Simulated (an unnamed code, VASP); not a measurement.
Two plane-wave programs on Si

INCAR

```
ALGO     = Normal         # electronic algorithm
EDIFF    = 1E-6           # SCF threshold, eV
EDIFFG   = -0.005         # ionic threshold
ENCUT    = 600            # plane-wave cutoff, eV
GGA      = PE             # functional
IBRION   = 2              # ionic algorithm
ISIF     = 3              # what is computed and relaxed
ISMEAR   = -1             # smearing method
LASPH    = True           # aspherical terms in the spheres
LCHARG   = False          # write CHGCAR
LREAL    = False          # projectors in reciprocal space
LWAVE    = False          # write WAVECAR
NELM     = 100            # most SCF steps
NSW      = 100            # ionic steps
PREC     = Accurate       # precision mode
SIGMA    = 0.03           # smearing width, eV
```

KPOINTS

```
k-points
0
Gamma
  14 14 14
```

File POSCAR:

```
Si
1.0
    2.3912123260      0.0000000000      0.0000000000
    0.0000000000      2.3912123260      0.0000000000
    0.0000000000      0.0000000000      2.3912123260
Si
1
Direct
    0.0000000000      0.0000000000      0.0000000000
```

Input for the unnamed code:

```yaml
crystal:
  lattice:
    - [2.391212326, 0.0, 0.0]
    - [0.0, 2.391212326, 0.0]
    - [0.0, 0.0, 2.391212326]
  atoms:
    - { symbol: Si, position: [0.0, 0.0, 0.0] }
kpoints:
  mp_grid: { grid: [14, 14, 14] }
scf:
  occupations: { method: fermi_dirac, width: 0.03 }
hamiltonian:
  xc: pbe
  pseudopotentials: { kind: paw }
output:
  forces: true
  stress: true
relax:
  f_tol: 0.005
  max_steps: 80
  cell: {}
```

Alike in both runs: task relaxation of cell and atoms; functional PBE; k mesh 14 × 14 × 14; occupations fermi-dirac, width 0.03 eV; no spin polarisation.

|  | VASP | unnamed code |
| --- | --- | --- |
| version | VASP 6.6.1 | unnamed code |
| potentials or method | VASP PAW PBE potentials, release 64 (Si) | PAW with the unnamed code's default frozen-core files, scalar-relativistic |
| plane-wave cutoff (eV) | 600 | 420 |
| valence electrons in the cell | 4 | 4 |

```csv
,VASP,unnamed code,unnamed code less VASP
relaxed volume (Å³/atom),16.24,16.24,+0.003
relaxed cell length with the largest relative difference (Å),2.532,2.532,+0.0001
```

Noted on VASP's run: the volume moved by over 15 %.

How long it took:

|  | unnamed code | VASP |
| --- | --- | --- |
| wall time | 7.3 s | not given |
| run on | 1 thread | 1 core |
| processor | not recorded | Intel Xeon 6975P-C |
| launch command | `dft run input.yaml --threads 1 --pin off --max-ram 2048MiB --backend cpu --events-out ev --progress --plain --runs-dir out` | `mpirun -np 1 vasp_std > vasp.out` |

Each run was timed once on a host shared with other jobs, which can slow it. The unnamed code's time covers its whole relaxation, of 7 steps. The unnamed code was a development build. These times show the scale of the cost.
